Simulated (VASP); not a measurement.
A run of VASP 6.6.1 is set up as follows.

Contents of INCAR:

```
SYSTEM = Ta4W
PREC = Accurate
ENCUT = 520
EDIFF = 1E-6
ISMEAR = 0
SIGMA = 0.1
LREAL = .FALSE.
LASPH = .TRUE.
NELM = 60
ALGO = Fast
ISIF = 2
LWAVE = .FALSE.
LCHARG = .TRUE.
GGA = PE
LELF = .TRUE.
LVHAR = .TRUE.
NBANDS = 37
```

Contents of KPOINTS:

```
regular mesh
0
G
  16 16 16
  0 0 0
```

The input POSCAR:

```
Ta4W
1.0
   -1.6394818000      1.6394818000      8.2702159000
    1.6394818000     -1.6394818000      8.2702159000
    1.6394818000      1.6394818000     -8.2702159000
Ta W
4 1
Direct
    0.5961890000      0.5961890000      0.0000000000
    0.1995960000      0.1995960000      0.0000000000
    0.8004040000      0.8004040000      0.0000000000
    0.4038110000      0.4038110000      0.0000000000
    0.0000000000      0.0000000000      0.0000000000
```

Potentials or basis: VASP PAW PBE potentials, release 64 (Ta_pv, W_sv).

Run with:

```sh
$ cat potpaw_PBE.64/Ta_pv/POTCAR potpaw_PBE.64/W_sv/POTCAR > POTCAR
$ mpirun -np 1 vasp_std > vasp.out
```

Task: Estimate the pressure.

Result: 0.1 GPa.

Task: What does it give for the largest force?

Result: 0.016 eV/Å.

Task: What does it give for the band gap on the k mesh?

Result: Zero (bands 29 and 30 overlap by 2.05 eV).

Forces in eV/Å, atoms in the order of the input:
```
Ta   0.000  0.000  0.016
Ta   0.000  0.000  0.002
Ta   0.000  0.000 -0.002
Ta   0.000  0.000 -0.016
W    0.000  0.000  0.000
```

Caveat: spin-orbit coupling is left out, which moves the levels of the heavy elements.

The PBE single point behind this (5 atoms in its input) took 56 min of wall time on one MPI rank of Intel Xeon 6975P-C (Granite Rapids). The host was shared with other jobs, which can slow a run.
